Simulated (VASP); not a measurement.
Write the native input for VASP 6.6.1 that does the following.

| Item | Value |
| --- | --- |
| Task | single point |
| Functional | PBE |
| Potentials or basis | VASP PAW PBE potentials, release 64 (I) |
| Cutoff | 520 eV |
| k mesh | 7 × 7 × 3 |
| Occupations | gaussian, width 0.015 eV |
| Spin | no spin polarisation |
| Dipole correction | no |
| Further INCAR settings | ALGO = Normal; EDIFF = 1e-07; NBANDS = 22 |

The structure of I lies in POSCAR:

```
I
1.0
    3.6350350000     -2.3950200000      0.0000000000
    3.6350350000      2.3950200000      0.0000000000
    0.0000000000      0.0000000000      9.7934400000
I
4
Direct
    0.6493000000      0.3507000000      0.3844000000
    0.1493000000      0.8507000000      0.1156000000
    0.3507000000      0.6493000000      0.6156000000
    0.8507000000      0.1493000000      0.8844000000
```

One way to write it, as run:

INCAR

```
PREC     = Accurate       # precision mode
ENCUT    = 520            # plane-wave cutoff, eV
EDIFF    = 1E-7           # SCF threshold, eV
ISMEAR   = 0              # smearing method
SIGMA    = 0.015          # smearing width, eV
LREAL    = F              # projectors in reciprocal space
LASPH    = T              # aspherical terms in the spheres
NELM     = 80             # most SCF steps
ALGO     = Normal         # electronic algorithm
ISIF     = 2              # what is computed and relaxed
LWAVE    = F              # write WAVECAR
LCHARG   = T              # write CHGCAR
GGA      = PE             # functional
LELF     = T              # ELF
LVHAR    = T            
NBANDS   = 22             # bands
```

KPOINTS

```
Automatic mesh
0
Gamma
  7 7 3
```

Potentials or basis: VASP PAW PBE potentials, release 64 (I).

Command:

```sh
$ cat potpaw_PBE.64/I/POTCAR > POTCAR
$ mpirun -np 1 vasp_std > vasp.out
```

It gave:

```yaml
Pressure: 1.7 GPa
Largest_force: 0.844 eV/Å
Band_gap_on_the_k_mesh: 1.33 eV (least direct gap 1.41 eV)
```

Caveat: this functional lacks dispersion, which holds the molecules together, so the pressure and a relaxed volume are unreliable; spin-orbit coupling is left out, which moves the levels of the heavy elements.

Wall time 41 s on 1 thread of Intel(R) Xeon(R) 6975P-C (Granite Rapids), on a shared host, peak memory 0.3 GiB.
